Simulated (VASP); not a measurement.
Wanted: the native input for a VASP 6.6.1 run.

```
Task                   : single point
Functional             : PBE
Potentials or basis    : VASP PAW PBE potentials, release 64 (Sm_3, F), 4f in core
Cutoff                 : 600 eV
k mesh                 : 18 × 18 × 12
Occupations            : gaussian, width 0.1 eV
Spin                   : no spin polarisation
Dipole correction      : no
Further INCAR settings : ALGO = Normal; EDIFF = 1e-06; NBANDS = 16
```

The structure of SmF lies in POSCAR:

```
SmF
1.0
    3.7667138973      0.0000000000      0.0000000000
   -1.8833569487      3.2620699239      0.0000000000
    0.0000000000      0.0000000000      4.4648110016
Sm F
1 1
Direct
    0.0000000000      0.0000000000      0.5000000000
    0.0000000000      0.0000000000      0.0000000000
```

One way to write it, as run:

INCAR

```
SYSTEM = SmF
PREC = Accurate
ENCUT = 600
EDIFF = 1E-6
ISMEAR = 0
SIGMA = 0.1
LREAL = .FALSE.
LASPH = .TRUE.
NELM = 200
ALGO = Normal
ISIF = 2
LWAVE = .FALSE.
LCHARG = .TRUE.
GGA = PE
LELF = .TRUE.
LVHAR = .TRUE.
NBANDS = 16
GGA_COMPAT = .FALSE.
LMAXMIX = 6
```

KPOINTS

```
regular mesh
0
G
  18 18 12
  0 0 0
```

Potentials or basis: VASP PAW PBE potentials, release 64 (Sm_3, F), 4f in core.

Run with:

```bash
$ cat potpaw_PBE.64/Sm_3/POTCAR potpaw_PBE.64/F/POTCAR > POTCAR
$ mpirun -np 1 vasp_std > vasp.out
```

It gave:

- Pressure: 0.5 GPa
- Band gap on the k mesh: zero (bands 9 and 10 overlap by 0.67 eV)

Caveat: spin-orbit coupling is left out, which moves the levels of the heavy elements; the 4f electrons are frozen in the core, so they carry no moment and show no levels; the run has no spin polarisation.

It took 2.9 min on 1 thread of Intel(R) Xeon(R) Platinum 8259CL CPU @ 2.50GHz (Skylake/Cascade Lake), with other jobs on the host, peak memory 0.39 GiB.
